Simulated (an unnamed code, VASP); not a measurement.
## MgPd in VASP and in the unnamed code

```
Mg Pd
1.0
     3.16000    0.00000    0.00000
     0.00000    3.16000    0.00000
     0.00000    0.00000    3.16000
Mg Pd
1 1
Direct
  0.03012 0.07607 0.00692
  0.48884 0.53034 0.49262
```

Alike in both runs: task single point; functional LDA; k mesh 6 × 6 × 6; no spin polarisation.

|  | VASP | unnamed code |
| --- | --- | --- |
| version | VASP 6.6.1 | unnamed code |
| potentials or method | VASP PAW LDA potentials, release 64 (Mg, Pd), cutoff 520 eV | plane waves, PAW |
| occupations | fermi-dirac, width 0.1 eV | fermi-dirac |
| valence electrons in the cell | 12 | 28 |

```csv
,VASP,unnamed code,unnamed code less VASP
pressure (GPa),-4.0,-3.7,+0.27
"traceless stress, the component that is largest in VASP (GPa)",1.23,1.23,-0.008
rms of the force components (eV/Å),0.476,0.472,-0.0039
```

LDA's correlation is that of Perdew and Zunger in VASP and of Perdew and Wang (1992) in the unnamed code. Atom by atom the forces differ by 0.004 eV/Å (rms over components). VASP's potentials hold 12 valence electrons a cell and the unnamed code's 28, so a difference there can come from the potentials and not from the codes. The unnamed code's warnings: stress scf threshold loose.
